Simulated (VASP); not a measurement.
Wanted: the native input for a VASP 6.6.1 run.

```
Task                   : single point
Functional             : PBE
Potentials or basis    : VASP PAW PBE potentials, release 64 (Li_sv, K_sv, Br)
Cutoff                 : 750 eV
k mesh                 : 2 × 2 × 2
Occupations            : gaussian, width 0.01 eV
Spin                   : no spin polarisation
Dipole correction      : no
Further INCAR settings : ALGO = Normal; EDIFF = 1e-06; NBANDS = 21
```

The structure of KLiBr2 lies in POSCAR:

```
KLiBr2
1.0
    2.1090867891      1.2176818254      7.1981406879
   -2.1090867891      1.2176818254      7.1981406879
    0.0000000000     -2.4353636509      7.1981406879
Li K Br
1 1 2
Direct
    1.0000000000      0.0000000000      0.0000000000
    0.5000000000      0.5000000000      0.5000000000
    0.2643297221      0.2643297221      0.2643297221
    0.7356702779      0.7356702779      0.7356702779
```

The input as run:

INCAR

```
SYSTEM = KLiBr2
ALGO = Normal ; EDIFF = 1E-6
ENCUT = 750 ; GGA = PE
GGA_COMPAT = .FALSE. ; ISIF = 2
ISMEAR = 0 ; LASPH = .TRUE.
LCHARG = .TRUE. ; LELF = .TRUE.
LREAL = .FALSE. ; LVHAR = .TRUE.
LWAVE = .FALSE. ; NBANDS = 21
NELM = 120 ; PREC = Accurate
SIGMA = 0.01
```

KPOINTS

```
k-points
0
G
  2 2 2
  0 0 0
```

Potentials or basis: VASP PAW PBE potentials, release 64 (Li_sv, K_sv, Br).

Launch:

```console
$ cat potpaw_PBE.64/Li_sv/POTCAR potpaw_PBE.64/K_sv/POTCAR potpaw_PBE.64/Br/POTCAR > POTCAR
$ mpirun -np 1 vasp_std > vasp.out
```

It gave:

The pressure is 1.5 GPa, the largest force is 0.080 eV/Å and the band gap on the k mesh is 4.38 eV.

Caveat: the k points lie up to 0.87 Å⁻¹ apart.

It took 95 s on 1 thread of Intel Xeon 8481C, on a shared host, peak memory 0.65 GiB.
